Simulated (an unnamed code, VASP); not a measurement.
## One calculation of ZnS, two programs

File POSCAR:

```
ZnS
1.0
    0.0000000000      2.6468416657      2.6468416657
    2.6468416657      0.0000000000      2.6468416657
    2.6468416657      2.6468416657      0.0000000000
Zn S
1 1
Direct
    0.7500000000      0.7500000000      0.7500000000
    0.0000000000      0.0000000000      0.0000000000
```

The input INCAR.step1:

```
PREC = Accurate
ENCUT = 520
EDIFF = 1E-5
ISMEAR = -1
SIGMA = 0.05
LREAL = F
LASPH = T
NELM = 100
ALGO = Normal
ISIF = 2
LWAVE = T
NBANDS = 16
GGA = PE
```

File INCAR.step2:

```
PREC = Accurate
ENCUT = 520
EDIFF = 1E-6
ISMEAR = -1
SIGMA = 0.05
LREAL = F
LASPH = T
NELM = 100
ALGO = Normal
ISIF = 2
LWAVE = F
LCHARG = T
GGA = B3
LHFCALC = T
AEXX = 0.2
AGGAX = 0.72
AGGAC = 0.81
ALDAC = 0.19
PRECFOCK = Normal
LELF = T
LVHAR = T
NBANDS = 16
ISTART = 1
```

File KPOINTS:

```
Automatic mesh
0
Gamma
  5 5 5
```

input.yaml

```yaml
crystal:
  lattice:
    - [0.0, 2.6468416657, 2.6468416657]
    - [2.6468416657, 0.0, 2.6468416657]
    - [2.6468416657, 2.6468416657, 0.0]
  atoms:
    - { symbol: Zn, position: [0.75, 0.75, 0.75] }
    - { symbol: S, position: [0.0, 0.0, 0.0] }
hamiltonian:
  xc: b3lyp
  pseudopotentials: { kind: paw }
kpoints:
  mp_grid: { grid: [5, 5, 5] }
scf:
  occupations: { method: fermi_dirac, width: 0.05 }
output:
  forces: true
  stress: true
  eigenvalues: true
```

Alike in both runs: task single point; functional B3LYP; k mesh 5 × 5 × 5; occupations fermi-dirac, width 0.05 eV; no spin polarisation.

```csv
,VASP,unnamed code
version,VASP 6.6.1,unnamed code
potentials or method,"VASP PAW PBE potentials, release 64 (Zn, S)",unnamed-code PAW
plane-wave cutoff (eV),520,420
valence electrons in the cell,18,18
```

```csv
,VASP,unnamed code,unnamed code less VASP
gap on the k mesh at the Fermi level (eV),3.98,3.94,-0.046
least direct gap on the mesh (eV),3.98,3.94,-0.046
pressure (GPa),9.5,9.8,+0.29
```

VASP's potentials were made for PBE, not for B3LYP. The functional is the same, so the differences come from potentials, cutoffs and numerics.

Noted on the unnamed code's run: odd divisions of the mesh miss points on the zone boundary, where band edges often lie, so the gap on the mesh can be too wide.

Time and hardware:

|  | VASP | unnamed code |
| --- | --- | --- |
| wall time | not given | 7.3 s |
| run on | 1 core | 2 threads |
| processor | Intel Xeon Platinum 8488C (Sapphire Rapids) | Intel Xeon Platinum 8488C (Sapphire Rapids) |
| launch command | `mpirun -np 1 vasp_std > vasp.out` | `dft run input.yaml --threads 2 --pin off --max-ram 5632MiB --backend cpu --events-out ev --progress --plain --runs-dir out` |

Each time is that of a single run on a shared host, so it is rough. A run may also have computed things that aren't shown. The unnamed code was a development build. These times show the scale of the cost.
